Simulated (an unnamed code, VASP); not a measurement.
**Two plane-wave programs on S**

Contents of INCAR:

```
  PREC = Accurate
  ENCUT = 520
  EDIFF = 1E-6
  ISMEAR = 0
  SIGMA = 0.15
  LREAL = False
  LASPH = True
  NELM = 80
  ALGO = Normal
  ISIF = 2
  LWAVE = False
  LCHARG = False
  GGA = PS
  NBANDS = 9
```

The input KPOINTS:

```
regular mesh
0
Gamma
  20 20 20
```

POSCAR

```
S
1.0
    0.0000000000      2.0940678612      1.8946328268
    2.0940678612      0.0000000000      1.8946328268
    2.0940678612      2.0940678612      0.0000000000
S
1
Direct
    0.0000000000      0.0000000000      0.0000000000
```

Input for the unnamed code:

```yaml
crystal:
  lattice:
    - [0.0, 2.0940678612, 1.8946328268]
    - [2.0940678612, 0.0, 1.8946328268]
    - [2.0940678612, 2.0940678612, 0.0]
  atoms:
    - { symbol: S, position: [0.0, 0.0, 0.0] }
basis:
  ecutwfc: 420
kpoints:
  mp_grid: { grid: [20, 20, 20] }
hamiltonian:
  xc: pbesol
scf:
  occupations: { method: gaussian, width: 0.15 }
output:
  forces: true
  stress: true
  eigenvalues: true
```

Change from the starting cell: strain +0.050 along x and y, -0.050 along z, atoms carried along.

Alike in both runs: task single point; functional PBEsol; k mesh 20 × 20 × 20; occupations gaussian, width 0.15 eV; no spin polarisation.

```csv
,VASP,unnamed code
version,VASP 6.6.1,unnamed code
potentials or method,"VASP PAW PBE potentials, release 64 (S)","scalar-relativistic, plane waves, PAW"
plane-wave cutoff (eV),520,420
valence electrons in the cell,6,6
```

```csv
,VASP,unnamed code,unnamed code less VASP
gap on the k mesh at the Fermi level (eV),none,none,-
pressure (GPa),-8.2,-8.3,-0.03
"traceless stress, the component that is largest in VASP (GPa)",-4.98,-5.00,-0.019
```

VASP's potentials were made for PBE, not for PBEsol. A gap of «none» marks a metal or a gap that the smearing closes.
